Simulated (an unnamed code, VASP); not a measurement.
## Two plane-wave programs on Ga2O3

```
Ga O
1.0
     2.49973    1.44322    4.50032
    -2.49973    1.44322    4.50032
     0.00000   -2.88643    4.50032
Ga O
4 6
Cartesian
  0.0000 0.0000 11.5563
  0.0000 0.0000 8.6952
  0.0000 0.0000 1.9447
  0.0000 0.0000 4.8058
  -0.9869 -1.4432 5.6254
  1.7433 -0.1331 5.6254
  -0.7564 1.5763 5.6254
  0.9869 1.4432 7.8756
  -1.7433 0.1331 7.8756
  0.7564 -1.5763 7.8756
```

Alike in both runs: task relaxation of cell and atoms; functional LDA; k mesh 6 × 6 × 6; occupations gaussian, width 0.02 eV; no spin polarisation.

|  | VASP | unnamed code |
| --- | --- | --- |
| version | VASP 6.6.1 | unnamed code |
| potentials or method | VASP PAW LDA potentials, release 64 (Ga_d, O) | scalar-relativistic, plane waves, PAW |
| plane-wave cutoff (eV) | 600 | 600 |
| valence electrons in the cell | 88 | 88 |

VASP gave:

| Property | Result |
| --- | --- |
| gap on the k mesh at the Fermi level, each at its own relaxed structure (eV) | 2.98 |
| relaxed volume (Å³/atom) | 9.47 |
| relaxed length of the cell vector where the two differ most in proportion (Å) | 5.286 |

Task: What did the unnamed code give for the same quantities?

Result: gap on the k mesh at the Fermi level, each at its own relaxed structure (eV): 3.04; relaxed volume (Å³/atom): 9.41; relaxed length of the cell vector where the two differ most in proportion (Å): 5.276.

The unnamed code warns that its potentials were made for another functional, while VASP's fit it. LDA's correlation is that of Perdew and Zunger in VASP and of Perdew and Wang (1992) in the unnamed code.

Cost of the runs:

|  | VASP | unnamed code |
| --- | --- | --- |
| wall time | not given | 9.1 s |
| run on | 1 core | 8 threads |
| processor | Intel Xeon 8259CL | Intel Xeon 6975P-C (Granite Rapids) |
| launch command | `mpirun -np 1 vasp_std > vasp.out` | `dft run input.yaml --threads 8 --pin off --max-ram 22528MiB --backend cpu --events-out ev --progress --plain --runs-dir out` |

Each run was timed once on a host shared with other jobs, which can slow it. The unnamed code's time covers its whole relaxation, of 7 steps. The unnamed code was a development build.
